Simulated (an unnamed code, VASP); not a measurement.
## Li2O in VASP and in the unnamed code

File INCAR:

```
PREC     = Accurate       # precision mode
ENCUT    = 750            # plane-wave cutoff, eV
EDIFF    = 1E-6           # SCF threshold, eV
ISMEAR   = 0              # smearing method
SIGMA    = 0.05           # smearing width, eV
LREAL    = False          # projectors in reciprocal space
LASPH    = True           # aspherical terms in the spheres
NELM     = 120            # most SCF steps
ALGO     = Normal         # electronic algorithm
ISIF     = 2              # what is computed and relaxed
LWAVE    = False          # write WAVECAR
LCHARG   = False          # write CHGCAR
GGA      = PE             # functional
NBANDS   = 13             # bands
GGA_COMPAT= False
```

File KPOINTS:

```
Automatic mesh
0
Gamma
  8 8 8
```

File POSCAR:

```
Li2O
1.0
    0.0000000000      2.2550886697      2.2550886697
    2.2550886697      0.0000000000      2.2550886697
    2.2550886697      2.2550886697      0.0000000000
Li O
2 1
Direct
    0.2500000000      0.2500000000      0.2500000000
    0.7500000000      0.7500000000      0.7500000000
    0.0000000000      0.0000000000      0.0000000000
```

Input for the unnamed code:

```yaml
crystal:
  lattice:
    - [0.0, 2.2550886697, 2.2550886697]
    - [2.2550886697, 0.0, 2.2550886697]
    - [2.2550886697, 2.2550886697, 0.0]
  atoms:
    - { symbol: Li, position: [0.25, 0.25, 0.25] }
    - { symbol: Li, position: [0.75, 0.75, 0.75] }
    - { symbol: O, position: [0.0, 0.0, 0.0] }
basis:
  ecutwfc: 520.0
kpoints:
  mp_grid: { grid: [8, 8, 8] }
hamiltonian:
  xc: pbe
scf:
  occupations: { method: gaussian, width: 0.05 }
output:
  forces: true
  stress: true
  eigenvalues: true
```

Change from the starting cell: mode 4 frozen in at +0.000 Å, equal normal strain along x, y and z -0.0250.

Alike in both runs: task single point; functional PBE; k mesh 8 × 8 × 8; occupations gaussian, width 0.05 eV; no spin polarisation.

```csv
,VASP,unnamed code
version,VASP 6.6.1,unnamed code
potentials or method,"VASP PAW PBE potentials, release 64 (Li_sv, O), cutoff 750 eV","scalar-relativistic, plane waves, PAW"
valence electrons in the cell,12,12
```

```csv
,VASP,unnamed code,unnamed code less VASP
gap on the k mesh at the Fermi level (eV),5.12,5.13,+0.015
least direct gap on the mesh (eV),5.82,5.81,-0.001
pressure (GPa),6.8,7.0,+0.19
```

The functional is the same, so the differences come from potentials, cutoffs and numerics.

Cost of the runs:

- unnamed code: 0.63 s of wall time on 1 thread of an Arm Neoverse V2, started by `dft run input.yaml --threads 1 --pin off --max-ram 2048MiB --backend cpu --events-out ev --progress --plain --runs-dir out`.

Each time is that of a single run on a shared host, so it is rough. A time includes anything else that the run computed. The unnamed code was a development build.
